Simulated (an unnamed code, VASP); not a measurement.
Ti3O4 in VASP and in the unnamed code

```
Ti O
1.0
     5.51141    0.00000    0.00000
    -2.75571    4.77302    0.00000
     0.00000    0.00000    3.66639
Ti O
3 4
Direct
  0.50000 0.00000 0.00000
  0.00000 0.50000 0.00000
  0.50000 0.50000 0.00000
  0.50000 0.00000 0.50000
  0.00000 0.50000 0.50000
  0.50000 0.50000 0.50000
  0.00000 0.00000 0.00000
```

Alike in both runs: functional PBE; k mesh 12 × 12 × 10; occupations gaussian, width 0.1 eV; no spin polarisation.

The unnamed code relaxed the structure, and its values are those at the end. VASP's run is a single point on that final structure, the one shown.

|  | VASP | unnamed code |
| --- | --- | --- |
| version | VASP 6.6.1 | unnamed code |
| potentials or method | VASP PAW PBE potentials, release 64 (Ti_sv, O), cutoff 600 eV | scalar-relativistic, plane waves, PAW |
| valence electrons in the cell | 60 | 60 |

```csv
,VASP,unnamed code,unnamed code less VASP
gap on the k mesh at the Fermi level (eV),none,none,-
pressure (GPa),0.1,0.0,-0.12
```

A gap of «none» marks a metal or a gap that the smearing closes.

Run times:

- unnamed code: 37 s of wall time on 1 thread of an Intel Xeon 6975P-C (Granite Rapids), started by `dft run input.yaml --threads 1 --pin off --max-ram 2560MiB --backend cpu --events-out ev --progress --plain --runs-dir out`.

Each run was timed once on a host shared with other jobs, which can slow it. The unnamed code's time covers its whole relaxation, of 3 steps. The unnamed code was a development build.
